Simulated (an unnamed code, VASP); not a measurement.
ScF6: VASP beside the unnamed code

```xyz
7
Lattice="4.3651 0.0000 0.0000 0.0000 4.3651 0.0000 0.0000 0.0000 4.3651" Properties=species:S:1:pos:R:3 pbc="T T T"
Sc    0.0000    0.0000    0.0000
F     2.1826    0.0000    0.0000
F     0.0000    2.1826    0.0000
F     0.0000    0.0000    2.1826
F     0.0000    2.1826    2.1826
F     2.1826    0.0000    2.1826
F     2.1826    2.1826    0.0000
```

Alike in both runs: functional PBE; k mesh 4 × 4 × 4; occupations gaussian, width 0.2 eV; no spin polarisation.

The unnamed code relaxed the structure, and its values are those at the end. VASP's run is a single point on that final structure, the one shown.

|  | VASP | unnamed code |
| --- | --- | --- |
| version | VASP 6.6.1 | unnamed code |
| potentials or method | VASP PAW PBE potentials, release 64 (Sc_sv, F) | scalar-relativistic, plane waves, PAW |
| plane-wave cutoff (eV) | 600 | 420 |
| valence electrons in the cell | 53 | 53 |

```tsv
	VASP	unnamed code	unnamed code less VASP
gap on the k mesh at the Fermi level (eV)	none	none	-
pressure (GPa)	-0.5	-0.2	+0.22
```

A gap of «none» marks a metal or a gap that the smearing closes.

How long it took:

|  | VASP | unnamed code |
| --- | --- | --- |
| wall time | not given | 2.1 s |
| run on | 1 core | 1 thread |
| processor | Intel Xeon 8259CL | AMD EPYC 9R45 (Zen 5) |
| launch command | `mpirun -np 1 vasp_std > vasp.out` | `dft run input.yaml --threads 1 --pin off --max-ram 2560MiB --backend cpu --events-out ev --progress --plain --runs-dir out` |

Each time is that of a single run on a shared host, so it is rough. The unnamed code's time covers its whole relaxation, of 3 steps. The unnamed code was a development build.
